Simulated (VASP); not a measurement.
Wanted: the native input for a VASP 6.6.1 run.

- Task: single point
- Functional: BLYP
- Potentials or basis: VASP PAW PBE potentials, release 64 (Ba_sv)
- Cutoff: 520 eV
- k mesh: 14 × 14 × 14
- Occupations: fermi-dirac, width 0.1 eV
- Spin: no spin polarisation
- Dipole correction: no
- Further INCAR settings: ALGO = Normal; EDIFF = 1e-07; NBANDS = 11

The structure of Ba lies in POSCAR:

```
Ba
1.0
   -2.4814995176      2.4814995176      2.4814995176
    2.4814995176     -2.4814995176      2.4814995176
    2.4814995176      2.4814995176     -2.4814995176
Ba
1
Direct
    0.0000000000      0.0000000000      0.0000000000
```

One way to write it, as run:

INCAR

```
AGGAC = 1.0
AGGAX = 1.0
ALDAC = 0.0
ALDAX = 1.0
ALGO = Normal
EDIFF = 1E-7
ENCUT = 520
GGA = B5
ISIF = 2
ISMEAR = -1
LASPH = True
LCHARG = True
LELF = True
LREAL = False
LVHAR = True
LWAVE = False
NBANDS = 11
NELM = 100
PREC = Accurate
SIGMA = 0.1
```

KPOINTS

```
k-points
0
Gamma
  14 14 14
```

Potentials or basis: VASP PAW PBE potentials, release 64 (Ba_sv).

Run with:

```console
$ cat potpaw_PBE.64/Ba_sv/POTCAR > POTCAR
$ mpirun -np 1 vasp_std > vasp.out
```

Results of the run:

| Quantity | Value |
| --- | --- |
| Pressure | 0.9 GPa |
| Band gap on the k mesh | zero (bands 5 and 6 overlap by 1.09 eV) |

Caveat: the PAW data sets were made with another functional, which shifts forces and pressure a little; spin-orbit coupling is left out, which moves the levels of the heavy elements.

Run time: 61 s on 1 thread of Oxide Virtual Turin-like Processor (shared host), peak memory 0.18 GiB.
